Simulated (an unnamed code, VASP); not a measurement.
# One calculation of SiO2, two programs

```xyz
6
Lattice="2.8369 0.0000 0.0000 0.0000 2.8369 0.0000 0.0000 0.0000 9.5047" Properties=species:S:1:pos:R:3 pbc="T T T"
Si    1.4184    1.4184    4.7524
Si    0.0000    0.0000    0.0000
O     0.0000    1.4184    5.6091
O     1.4184    0.0000    8.6479
O     1.4184    0.0000    3.8956
O     0.0000    1.4184    0.8568
```

Alike in both runs: functional PBE; k mesh 8 × 8 × 4; occupations gaussian, width 0.02 eV; no spin polarisation.

The unnamed code relaxed the structure, and its values are those at the end. VASP's run is a single point on that final structure, the one shown.

```csv
,VASP,unnamed code
version,VASP 6.6.1,unnamed code
potentials or method,"VASP PAW PBE potentials, release 64 (Si, O)","scalar-relativistic, plane waves, PAW"
plane-wave cutoff (eV),520,420
valence electrons in the cell,32,32
```

```csv
,VASP,unnamed code,unnamed code less VASP
gap on the k mesh at the Fermi level (eV),5.03,5.03,+0.006
least direct gap on the mesh (eV),5.33,5.33,0.000
pressure (GPa),0.3,0.0,-0.27
rms of the force components (eV/Å),0.009,0.001,-0.0081
```

With one functional, cell and mesh, what is left measures potentials, basis and numerics.

Time and hardware:

- unnamed code: 43 s of wall time on 1 thread of an Intel Xeon Platinum 8259CL (Skylake/Cascade Lake), started by `dft run input.yaml --threads 1 --pin off --max-ram 2560MiB --backend cpu --events-out ev --progress --plain --runs-dir out`.

Each time is that of a single run on a host shared with other jobs, which can slow it. The unnamed code's time covers its whole relaxation, of 9 steps. The unnamed code was a development build. These times show the scale of the cost.
